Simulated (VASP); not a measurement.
# Ga (C2/m) in VASP: single point with PBE

Aim: the single point of Ga with PBE.

Everything below comes from runs of VASP 6.6.1. Logs are shortened: lines on timing, memory, paths and dates and some standing lists are left out, and cuts for length are marked.

## Step 1: The cell of the first run

It takes space group C2/m (No. 12, monoclinic). Conventional cell: a = 4.011 Å, b = 3.931 Å, c = 2.956 Å, α = 90.00°, β = 131.09°, γ = 90.00°. Ga (site symmetry 2/m) has 12 Ga at 2.81 to 3.04 Å within 3.7 Å.

## Step 2: Single point, PBE (equal xy, yz and zx shear strains of +2 %)

Input file INCAR:

```
SYSTEM = Ga
  ALGO = Normal
  EDIFF = 1E-7
  ENCUT = 520
  GGA = PE
  ISIF = 2
  ISMEAR = -1
  LASPH = .TRUE.
  LCHARG = .FALSE.
  LREAL = .FALSE.
  LWAVE = .FALSE.
  NBANDS = 12
  NELM = 80
  PREC = Accurate
  SIGMA = 0.05
```

Input file KPOINTS:

```
k-points
0
G
  14 14 16
  0 0 0
```

Input file POSCAR:

```
Ga
1.0
   -1.3676700000      1.4122500000      2.2290000000
    1.4122500000     -1.3676700000      2.2290000000
    1.3957500000      1.3957500000     -2.2009200000
Ga
1
Direct
    0.0000000000      0.0000000000      0.0000000000
```

Potentials or basis: VASP PAW PBE potentials, release 64 (Ga_d).

Command:

```sh
$ cat potpaw_PBE.64/Ga_d/POTCAR > POTCAR
$ mpirun -np 1 vasp_std > vasp.out
```

OUTCAR:

```text
SYSTEM = Ga
   EDIFF = 1E-7
   ENCUT = 520
   GGA = PE
   ISIF = 2
   ISMEAR = -1
   LASPH = .TRUE.
   LREAL = .FALSE.
   NELM = 80
   PREC = Accurate

 ion  position               nearest neighbor table
   1  0.000  0.000  0.000-

  Warning from LATTYP: Got some problem with cell dimensions!
  Tried to take original basis but could not verify dimensions!
  LATTYP: Found a base centered monoclinic cell.
 ALAT       =     4.0112159601
 B/A-ratio  =     0.9801019455
 C/A-ratio  =     0.7370326917
 COS(beta)  =    -0.6571784510

  Lattice vectors:

 A1 = (  -0.0280800000,  -2.8080000000,  -0.0280800000)
 A2 = (  -2.8080000000,  -0.0280800000,  -0.0280800000)
 A3 = (   1.3957500000,   1.3957500000,  -2.2009200000)

Analysis of symmetry for initial positions (statically):
=====================================================================
 Subroutine PRICEL returns:
 Original cell was already a primitive cell.

 Routine SETGRP: Setting up the symmetry group for a
 base centered monoclinic supercell.

 Subroutine GETGRP returns: Found  4 space group operations
 (whereof  4 operations were pure point group operations)
 out of a pool of  4 trial point group operations.

The static configuration has the point symmetry C_2h.

Analysis of symmetry for dynamics (positions and initial velocities):
=====================================================================
 Subroutine PRICEL returns:
 Original cell was already a primitive cell.

 Routine SETGRP: Setting up the symmetry group for a
 base centered monoclinic supercell.

 Subroutine GETGRP returns: Found  4 space group operations
 (whereof  4 operations were pure point group operations)
 out of a pool of  4 trial point group operations.

The dynamic configuration has the point symmetry C_2h.

 Subroutine INISYM returns: Found  4 space group operations
 (whereof  4 operations are pure point group operations),
 and found     1 'primitive' translations

----------------------------------------------------------------------------------------

                                     Primitive cell

  volume of cell :      17.5701

  direct lattice vectors                    reciprocal lattice vectors
    -1.367670000  1.412250000  2.229000000    -0.005748081  0.353974501  0.220833572
[... 89 lines left out ...]
   NFREE  =      0    steps in history (QN), initial steepest desc. (CG)
   ISIF   =      2    stress and relaxation
   ISYM   =      2    0-nonsym 1-usesym 2-fastsym
   POTIM  = 0.5000    time-step for ionic-motion
   TEBEG  =    0.0;   TEEND  =   0.0 temperature during run
   PSTRESS=    0.0 pullay stress
   NELECT =      13.0000    total number of electrons
   NUPDOWN=      -1.0000    fix difference up-down
   EMIN   =  10.00;   EMAX   =-10.00  energy-range for DOS
   EFERMI =   0.00;   METHOD = LEGACY
   ISMEAR =    -1;   SIGMA  =   0.05  broadening in eV -4-tet -1-fermi 0-gaus
   EFERMI_NEDOS =   21; number of points for ismear=-14 and -15
   IALGO  =     38    algorithm
   IMIX   =      4    mixing-type and parameters
     AMIX     =   0.40;   BMIX     =  1.00
     AMIX_MAG =   1.60;   BMIX_MAG =  1.00
  volume/ion in A,a.u.               =      17.57       118.57
  Fermi-wavevector in a.u.,A,eV,Ry     =   1.480691  2.798100 29.830023  2.192445
  Thomas-Fermi vector in A             =   2.594693
   LORBIT       =      0    0 simple, 1 ext, 2 COOP (PROOUT), +10 PAW based schemes
   GGA     = PE    functional components
   LHFCALC =     F    Hartree Fock is set to
   AEXX    =    0.0000 exact exchange contribution
   IVDW    =     0    specifies the selected vdW correction
   LEPSILON=     F    determine dielectric tensor
   LRPA    =     F    only Hartree local field effects (RPA)
 non-spin polarized calculation
  energy-cutoff  :      520.00
  volume of cell :       17.57
 maximum number of plane-waves:       488
 NGX is ok and might be reduce to    24

 number of electron      13.0000000 magnetization

 Free energy of the ion-electron system (eV)
  ---------------------------------------------------
  ext. energy  EPLUGINS =         0.00000000
  ---------------------------------------------------
  free energy    TOTEN  =        -2.87217297 eV

  energy without entropy =       -2.86970609  energy(sigma->0) =       -2.87093953

 E-fermi :   6.2464     XC(G=0): -11.3785

 val. band max:        6.2460638521   @ k =  -0.0714   0.3571   0.3750
 cond. band min:       6.2649519108   @ k =  -0.2143   0.2143   0.4375
 fundamental gap:      0.0188880587
 Fermi energy:         6.2463559173

 k-point     1 :       0.0000    0.0000    0.0000
  band No.  band energies     occupation
      1      -8.8285      2.00000
      2      -8.7025      2.00000
      3      -8.6936      2.00000
      4      -8.6683      2.00000
      5      -8.5320      2.00000
      6      -5.3664      2.00000
      7      18.9372      0.00000
      8      19.1769      0.00000
      9      19.7004      0.00000
     10      22.4764      0.00000
     11      22.7371      0.00000
     12      23.3416      0.00000
[... 331 lines left out ...]
 k-point    24 :       0.2857    0.1429    0.0000
  band No.  band energies     occupation
      1      -8.7750      2.00000
      2      -8.7436      2.00000
      3      -8.6642      2.00000
      4      -8.5664      2.00000
      5      -8.5502      2.00000
      6      -2.0209      2.00000
      7       7.6481      0.00000
      8      13.0418      0.00000
      9      15.7323      0.00000
     10      20.4383      0.00000
     11      22.1685      0.00000
     12      24.9328      0.00000

 [... further k-points ...]

------------------------ aborting loop because EDIFF is reached ----------------------------------------

  FORCE on cell =-STRESS in cart. coord.  units (eV):
  Direction    XX          YY          ZZ          XY          YZ          ZX
  --------------------------------------------------------------------------------------
  -------------------------------------------------------------------------------------
  Total        0.5075944      0.5075944      0.4224155     -0.0040463     -0.0277995     -0.0277995
  in kB       46.2863143     46.2863143     38.5190501     -0.3689720     -2.5349660     -2.5349666
  external PRESSURE =      43.6972262 kB  Pullay stress =       0.0000000 kB

 VOLUME and BASIS-vectors are now :
 -----------------------------------------------------------------------------
  energy-cutoff  :      520.00
  volume of cell :       17.57
      direct lattice vectors                 reciprocal lattice vectors
    -1.367670000  1.412250000  2.229000000    -0.005748081  0.353974501  0.220833572
     1.412250000 -1.367670000  2.229000000     0.353974501 -0.005748081  0.220833572
     1.395750000  1.395750000 -2.200920000     0.352669198  0.352669198 -0.007053384

 POSITION                                       TOTAL-FORCE (eV/Angst)
 -----------------------------------------------------------------------------------
      0.00000      0.00000      0.00000         0.000000      0.000000     -0.000000
 -----------------------------------------------------------------------------------
    total drift:                                0.000000      0.000000     -0.000000

  FREE ENERGIE OF THE ION-ELECTRON SYSTEM (eV)
  ---------------------------------------------------
  free  energy   TOTEN  =        -2.8721729712 eV

  energy  without entropy=       -2.8697060948  energy(sigma->0) =       -2.87093953
```

OSZICAR:

```text
N       E                     dE             d eps       ncg     rms          rms(c)
DAV:   1     0.429612715205E+02    0.42961E+02   -0.66383E+03 22348   0.192E+03
DAV:   2    -0.879632973555E+00   -0.43841E+02   -0.42194E+02 21664   0.261E+02
DAV:   3    -0.288724850586E+01   -0.20076E+01   -0.20032E+01 23360   0.449E+01
DAV:   4    -0.290310703244E+01   -0.15859E-01   -0.15857E-01 23344   0.421E+00
DAV:   5    -0.290327120637E+01   -0.16417E-03   -0.16417E-03 24160   0.414E-01    0.923E-01
DAV:   6    -0.287860873671E+01    0.24662E-01   -0.38480E-02 25416   0.412E+00    0.465E-01
DAV:   7    -0.287282288853E+01    0.57858E-02   -0.73338E-03 29312   0.151E+00    0.124E-01
DAV:   8    -0.287216889712E+01    0.65399E-03   -0.69085E-04 24252   0.487E-01    0.903E-03
DAV:   9    -0.287217253600E+01   -0.36389E-05   -0.72812E-06 27676   0.396E-02    0.335E-03
DAV:  10    -0.287217305763E+01   -0.52163E-06   -0.25585E-07 23504   0.767E-03    0.344E-04
DAV:  11    -0.287217297117E+01    0.86464E-07   -0.55234E-09 15632   0.125E-03
   1 F= -.28721730E+01 E0= -.28709395E+01  d E =-.246688E-02
```

Run time: 58 s. Hardware: 1 thread of Intel Xeon Platinum 8488C (Sapphire Rapids), shared host; peak memory 0.28 GiB.

What came out:

```yaml
Free_energy: -2.8722 eV
Pressure: 4.4 GPa
Band_gap_on_the_k_mesh: zero (an odd number of electrons rules out a gap without spin polarisation)
```

Levels at points of the mesh, in eV from the Fermi level:
```csv
k point,band 3,band 4,band 5,band 6,band 7,band 8,band 9,band 10
"(0.00, 0.00, 0.00)",-14.94,-14.91,-14.78,-11.61,12.69,12.93,13.45,16.23
"(0.50, 0.00, 0.00)",-14.93,-14.75,-14.70,-5.14,-4.36,9.09,12.09,13.21
"(0.50, 0.50, 0.00)",-14.74,-14.74,-14.63,-2.12,-1.12,3.80,5.04,7.60
"(0.00, 0.00, 0.50)",-14.76,-14.73,-14.63,-2.42,-1.55,4.31,5.28,8.39
"(0.50, 0.00, 0.50)",-14.92,-14.74,-14.70,-4.80,-4.24,8.44,11.70,12.51
"(0.50, 0.50, 0.50)",-14.72,-14.70,-14.70,-3.83,-3.69,6.50,6.64,9.80
```

Caveat: the cell differs from its parent crystal (equal xy, yz and zx shear strains of +2 %); the cell stands under pressure.
